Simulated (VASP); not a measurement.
Input of a VASP 6.6.1 run:

POSCAR

```
AlN
1.0
    0.0000000000      2.2065347222      2.2065347222
    2.2065347222      0.0000000000      2.2065347222
    2.2065347222      2.2065347222      0.0000000000
Al N
1 1
Direct
    0.0000000000      0.0000000000      0.0000000000
    0.7500000000      0.7500000000      0.7500000000
```

File INCAR.step1:

```
  PREC = Accurate
  ENCUT = 660
  ISMEAR = 0
  SIGMA = 0.02
  LREAL = F
  LASPH = T
  NELM = 120
  NBANDS = 11
  GGA = PE
  ALGO = Normal
  EDIFF = 1E-5
  LWAVE = T
  LCHARG = F
  GGA_COMPAT = F
```

INCAR.step2

```
  PREC = Accurate
  ENCUT = 660
  EDIFF = 1E-6
  ISMEAR = 0
  SIGMA = 0.02
  LREAL = F
  LASPH = T
  NELM = 120
  ALGO = Normal
  ISIF = 2
  LWAVE = F
  LCHARG = F
  METAGGA = R2SCAN
  LMIXTAU = T
  NBANDS = 11
  ISTART = 1
  GGA_COMPAT = F
```

The input KPOINTS:

```
regular mesh
0
Gamma
  10 10 10
```

Potentials or basis: VASP PAW PBE potentials, release 64 (Al, N).

Launch:

```console
$ cat potpaw_PBE.64/Al/POTCAR potpaw_PBE.64/N/POTCAR > POTCAR
$ cp INCAR.step1 INCAR
$ mpirun -np 1 vasp_std > vasp.out
$ cp INCAR.step2 INCAR
$ mpirun -np 1 vasp_std > vasp.out
```

**Question.** Predict the band gap on the k mesh.

**Answer.** 3.91 eV (least direct gap 4.61 eV).

**Question.** Predict the pressure.

**Answer.** -6.3 GPa.

Caveat: the cell stands under tension; the PAW data sets were made with another functional, which shifts forces and pressure a little. A k mesh can miss the band edges.

Cost: the r2SCAN single point behind this (2 atoms in its input) took 66 s of wall time on one MPI rank of Intel Xeon 8481C. The host was shared with other jobs, which can slow a run.
